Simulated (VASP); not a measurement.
# In3GaAs4 (P-43m) in VASP: relaxation of cell and atoms with PBE

Aim: the relaxation of cell and atoms of In3GaAs4 with PBE.

Program: VASP 6.6.1. These are calculated values, not measurements. Logs are shortened: lines on timing, memory, paths and dates and some standing lists are left out, and cuts for length are marked.

**1. The cell of the first run**

The structure is cubic, space group P-43m (No. 215). Conventional cell: a = 6.088 Å, b = 6.088 Å, c = 6.088 Å, α = 90.00°, β = 90.00°, γ = 90.00°. Within 3.5 Å of In (site symmetry -42m) lie 4 As at 2.67 Å. Ga (site symmetry -43m) has 4 As at 2.53 Å within 3.3 Å. Within 3.3 Å of As (site symmetry 3m) lie 1 Ga at 2.53 Å and 3 In at 2.67 Å.

**2. Relaxation of cell and atoms, PBE**

The input, INCAR:

```
SYSTEM = In3GaAs4
PREC = Accurate
ENCUT = 600
EDIFF = 1E-6
ISMEAR = 0
SIGMA = 0.1
LREAL = .FALSE.
LASPH = .TRUE.
NELM = 80
ALGO = Normal
ISIF = 3
LWAVE = .FALSE.
LCHARG = .FALSE.
GGA = PE
IBRION = 2
NSW = 100
EDIFFG = -0.01
```

The input, KPOINTS:

```
Automatic mesh
0
G
  6 6 6
  0 0 0
```

The input, POSCAR:

```
In3GaAs4
1.0
    6.0876358999      0.0000000000      0.0000000000
    0.0000000000      6.0876358999      0.0000000000
    0.0000000000      0.0000000000      6.0876358999
In Ga As
3 1 4
Direct
    0.5000000000      0.0000000000      0.5000000000
    0.0000000000      0.5000000000      0.5000000000
    0.5000000000      0.5000000000      0.0000000000
    0.0000000000      0.0000000000      0.0000000000
    0.7599137859      0.7599137859      0.2400862141
    0.7599137859      0.2400862141      0.7599137859
    0.2400862141      0.7599137859      0.7599137859
    0.2400862141      0.2400862141      0.2400862141
```

Potentials or basis: VASP PAW PBE potentials, release 64 (In_d, Ga_d, As).

Run with:

```sh
$ cat potpaw_PBE.64/In_d/POTCAR potpaw_PBE.64/Ga_d/POTCAR potpaw_PBE.64/As/POTCAR > POTCAR
$ mpirun -np 1 vasp_std > vasp.out
```

OUTCAR:

```text
SYSTEM = In3GaAs4
   PREC = Accurate
   ENCUT = 600
   EDIFF = 1E-6
   ISMEAR = 0
   LREAL = .FALSE.
   LASPH = .TRUE.
   NELM = 80
   ISIF = 3
   GGA = PE
   IBRION = 2
   NSW = 100
   EDIFFG = -0.01

 ion  position               nearest neighbor table
   1  0.500  0.000  0.500-   5 2.67   6 2.67   7 2.67   8 2.67
   2  0.000  0.500  0.500-   5 2.67   6 2.67   7 2.67   8 2.67
   3  0.500  0.500  0.000-   5 2.67   6 2.67   7 2.67   8 2.67
   4  0.000  0.000  0.000-   5 2.53   6 2.53   7 2.53   8 2.53
   5  0.760  0.760  0.240-   4 2.53   2 2.67   3 2.67   1 2.67
   6  0.760  0.240  0.760-   4 2.53   2 2.67   3 2.67   1 2.67
   7  0.240  0.760  0.760-   4 2.53   2 2.67   3 2.67   1 2.67
   8  0.240  0.240  0.240-   4 2.53   2 2.67   3 2.67   1 2.67

  LATTYP: Found a simple cubic cell.
 ALAT       =     6.0876358999

  Lattice vectors:

 A1 = (   6.0876358999,   0.0000000000,   0.0000000000)
 A2 = (   0.0000000000,   6.0876358999,   0.0000000000)
 A3 = (   0.0000000000,   0.0000000000,   6.0876358999)

Analysis of symmetry for initial positions (statically):
=====================================================================
 Subroutine PRICEL returns:
 Original cell was already a primitive cell.

 Routine SETGRP: Setting up the symmetry group for a
 simple cubic supercell.

 Subroutine GETGRP returns: Found 24 space group operations
 (whereof 24 operations were pure point group operations)
 out of a pool of 48 trial point group operations.

The static configuration has the point symmetry T_d .

Analysis of symmetry for dynamics (positions and initial velocities):
=====================================================================
 Subroutine PRICEL returns:
 Original cell was already a primitive cell.

 Routine SETGRP: Setting up the symmetry group for a
 simple cubic supercell.

 Subroutine GETGRP returns: Found 24 space group operations
 (whereof 24 operations were pure point group operations)
 out of a pool of 48 trial point group operations.

The dynamic configuration has the point symmetry T_d .

 Subroutine INISYM returns: Found 24 space group operations
 (whereof 24 operations are pure point group operations),
 and found     1 'primitive' translations

----------------------------------------------------------------------------------------

                                     Primitive cell

  volume of cell :     225.6036

  direct lattice vectors                    reciprocal lattice vectors
     6.087635900  0.000000000  0.000000000     0.164267380  0.000000000  0.000000000
     0.000000000  6.087635900  0.000000000     0.000000000  0.164267380  0.000000000
     0.000000000  0.000000000  6.087635900     0.000000000  0.000000000  0.164267380

  length of vectors
     6.087635900  6.087635900  6.087635900     0.164267380  0.164267380  0.164267380

  position of ions in fractional coordinates (direct lattice)
     0.500000000  0.000000000  0.500000000
     0.000000000  0.500000000  0.500000000
     0.500000000  0.500000000  0.000000000
     0.000000000  0.000000000  0.000000000
     0.759913786  0.759913786  0.240086214
     0.759913786  0.240086214  0.759913786
     0.240086214  0.759913786  0.759913786
     0.240086214  0.240086214  0.240086214

  ion indices of the primitive-cell ions
   primitive index   ion index
                 1           1
                 2           2
                 3           3
                 4           4
                 5           5
                 6           6
                 7           7
                 8           8

----------------------------------------------------------------------------------------

 KPOINTS: Automatic mesh

Automatic generation of k-mesh.
 Grid dimensions read from file:
 generate k-points for:    6    6    6

 Generating k-lattice:

  Cartesian coordinates                     Fractional coordinates (reciprocal lattice)
     0.027377897  0.000000000  0.000000000     0.166666667  0.000000000  0.000000000
     0.000000000  0.027377897  0.000000000     0.000000000  0.166666667  0.000000000
     0.000000000  0.000000000  0.027377897     0.000000000  0.000000000  0.166666667

  Length of vectors
     0.027377897  0.027377897  0.027377897

  Shift w.r.t. Gamma in fractional coordinates (k-lattice)
     0.000000000  0.000000000  0.000000000

 Subroutine IBZKPT returns following result:
 ===========================================

 Found     20 irreducible k-points:

 Following reciprocal coordinates:
            Coordinates               Weight
  0.000000  0.000000  0.000000      1.000000
  0.166667  0.000000  0.000000      6.000000
  0.333333  0.000000  0.000000      6.000000
  0.500000  0.000000  0.000000      3.000000
  0.166667  0.166667  0.000000     12.000000
  0.333333  0.166667  0.000000     24.000000
[... 12 lines left out ...]
  0.500000  0.500000  0.333333      6.000000
  0.500000  0.500000  0.500000      1.000000
   k-points           NKPTS =     20   k-points in BZ     NKDIM =     20   number of bands    NBANDS=     43
   number of dos      NEDOS =    301   number of ions     NIONS =      8
   total plane-waves  NPLWV = 125000
   dimension x,y,z NGX =    50 NGY =   50 NGZ =   50
   dimension x,y,z NGXF=   100 NGYF=  100 NGZF=  100
   ions per type =               3   1   4
   NGX,Y,Z   is equivalent  to a cutoff of  13.65, 13.65, 13.65 a.u.
   NGXF,Y,Z  is equivalent  to a cutoff of  27.31, 27.31, 27.31 a.u.
 SYSTEM =  In3GaAs4
   PREC   = accura    normal or accurate (medium, high low for compatibility)
   ISTART =      0    job   : 0-new  1-cont  2-samecut
   ICHARG =      2    charge: 1-file 2-atom 10-const
   ISPIN  =      1    spin polarized calculation?
   LNONCOLLINEAR =      F non collinear calculations
   LSORBIT =      F    spin-orbit coupling
   LASPH  =      T    aspherical Exc in radial PAW
   ENCUT  =  600.0 eV  44.10 Ry    6.64 a.u.  12.16 12.16 12.16*2*pi/ulx,y,z
   NELM   =     80;   NELMIN=  2; NELMDL= -5     # of ELM steps
   EDIFF  = 0.1E-05   stopping-criterion for ELM
   LREAL  =      F    real-space projection
   EDIFFG = -.1E-01   stopping-criterion for IOM
   NSW    =    100    number of steps for IOM
   IBRION =      2    ionic relax: 0-MD 1-quasi-New 2-CG
   NFREE  =      1    steps in history (QN), initial steepest desc. (CG)
   ISIF   =      3    stress and relaxation
   ISYM   =      2    0-nonsym 1-usesym 2-fastsym
   POTIM  = 0.5000    time-step for ionic-motion
   TEBEG  =    0.0;   TEEND  =   0.0 temperature during run
   PSTRESS=    0.0 pullay stress
   NELECT =      72.0000    total number of electrons
   NUPDOWN=      -1.0000    fix difference up-down
   EMIN   =  10.00;   EMAX   =-10.00  energy-range for DOS
   EFERMI =   0.00;   METHOD = LEGACY
   ISMEAR =     0;   SIGMA  =   0.10  broadening in eV -4-tet -1-fermi 0-gaus
   EFERMI_NEDOS =   21; number of points for ismear=-14 and -15
   IALGO  =     38    algorithm
   IMIX   =      4    mixing-type and parameters
     AMIX     =   0.40;   BMIX     =  1.00
     AMIX_MAG =   1.60;   BMIX_MAG =  1.00
  volume/ion in A,a.u.               =      28.20       190.31
  Fermi-wavevector in a.u.,A,eV,Ry     =   1.118760  2.114150 17.029382  1.251624
  Thomas-Fermi vector in A             =   2.255394
   LORBIT       =      0    0 simple, 1 ext, 2 COOP (PROOUT), +10 PAW based schemes
   GGA     = PE    functional components
   LHFCALC =     F    Hartree Fock is set to
   AEXX    =    0.0000 exact exchange contribution
   IVDW    =     0    specifies the selected vdW correction
   LEPSILON=     F    determine dielectric tensor
   LRPA    =     F    only Hartree local field effects (RPA)
 conjugate gradient relaxation of ions
 non-spin polarized calculation
 Gauss-broadening in eV      SIGMA  =   0.10
  energy-cutoff  :      600.00
  volume of cell :      225.60
 maximum number of plane-waves:      7571
 NGX is ok and might be reduce to    50

--------------------------------------- Ionic step        1  -------------------------------------------

 number of electron      71.9999968 magnetization

 Free energy of the ion-electron system (eV)
  ---------------------------------------------------
  ext. energy  EPLUGINS =         0.00000000
  ---------------------------------------------------
  free energy    TOTEN  =       -31.32855748 eV

  energy without entropy =      -31.32748068  energy(sigma->0) =      -31.32801908

------------------------ aborting loop because EDIFF is reached ----------------------------------------

  FORCE on cell =-STRESS in cart. coord.  units (eV):
  Direction    XX          YY          ZZ          XY          YZ          ZX
  --------------------------------------------------------------------------------------
  -------------------------------------------------------------------------------------
  Total       -0.2516526     -0.2516526     -0.2516526     -0.0000000      0.0000000     -0.0000000
  in kB       -1.7871708     -1.7871708     -1.7871708     -0.0000000      0.0000000     -0.0000000
  external PRESSURE =      -1.7871708 kB  Pullay stress =       0.0000000 kB
[... 69 lines left out ...]
  energy  without entropy=      -31.3279055266  energy(sigma->0) =      -31.32844314

--------------------------------------- Ionic step        3  -------------------------------------------

 number of electron      71.9999972 magnetization

 Free energy of the ion-electron system (eV)
  ---------------------------------------------------
  ext. energy  EPLUGINS =         0.00000000
  ---------------------------------------------------
  free energy    TOTEN  =       -31.32901506 eV

  energy without entropy =      -31.32793947  energy(sigma->0) =      -31.32847726

 E-fermi :   3.8217     XC(G=0):  -8.9297

 val. band max:        3.7688437124   @ k =   0.0000   0.0000   0.0000
 cond. band min:       4.2356544559   @ k =   0.5000   0.5000   0.5000
 fundamental gap:      0.4668107436
 Fermi energy:         3.8217308663

 k-point     1 :       0.0000    0.0000    0.0000
  band No.  band energies     occupation
      1     -10.9672      2.00000
      2     -10.9672      2.00000
      3     -10.9672      2.00000
      4     -10.9013      2.00000
      5     -10.9013      2.00000
      6     -10.5965      2.00000
[... 944 lines left out ...]
  FREE ENERGIE OF THE ION-ELECTRON SYSTEM (eV)
  ---------------------------------------------------
  free  energy   TOTEN  =       -31.3290150575 eV

  energy  without entropy=      -31.3279394718  energy(sigma->0) =      -31.32847726

 reached required accuracy - stopping structural energy minimisation
```

Run time: 4 min. Hardware: 1 thread of Intel Xeon 6975P-C (Granite Rapids), shared host; peak memory 0.5 GiB.

What came out:

| Quantity | Value |
| --- | --- |
| Free energy | -31.3290 eV |
| Relaxed volume | 28.10 Å³/atom |
| Relaxed cell | a = 6.081 Å, b = 6.081 Å, c = 6.081 Å, α = 90.00°, β = 90.00°, γ = 90.00° |
| Space group after relaxing (to 0.1 Å) | P-43m (No. 215) |
| Energy gained by relaxing | 0.1 meV/atom |
| Ionic steps | 3 |
| Pressure after relaxing | 0.0 GPa |
| Largest force after relaxing | 0.007 eV/Å |
| Band gap on the k mesh | zero (filled and empty bands touch) |

Forces in eV/Å, atoms in the order of the input:
```
In   0.000  0.000  0.000
In   0.000  0.000  0.000
In   0.000  0.000  0.000
Ga   0.000  0.000  0.000
As   0.004  0.004 -0.004
As   0.004 -0.004  0.004
As  -0.004  0.004  0.004
As  -0.004 -0.004 -0.004
```

Step by step:
```csv
step,energy change (eV),largest force (eV/Å),pressure (GPa),volume (Å³)
1,0.0000,0.0067,-0.18,225.60
2,-0.0004,0.0069,0.07,224.58
3,-0.0005,0.0068,0.00,224.81
```

Final structure:
```
CELL_PARAMETERS angstrom
6.08052 0.00000 0.00000
0.00000 6.08052 0.00000
0.00000 0.00000 6.08052
ATOMIC_POSITIONS crystal
In 0.50000 0.00000 0.50000
In 0.00000 0.50000 0.50000
In 0.50000 0.50000 0.00000
Ga 0.00000 0.00000 0.00000
As 0.75994 0.75994 0.24006
As 0.75994 0.24006 0.75994
As 0.24006 0.75994 0.75994
As 0.24006 0.24006 0.24006
```

Caveat: semilocal functionals underestimate gaps, and a narrow one can read as zero; spin-orbit coupling is left out, which moves the levels of the heavy elements.

The gap in the log of VASP goes by the Fermi energy; the results here count the filled bands.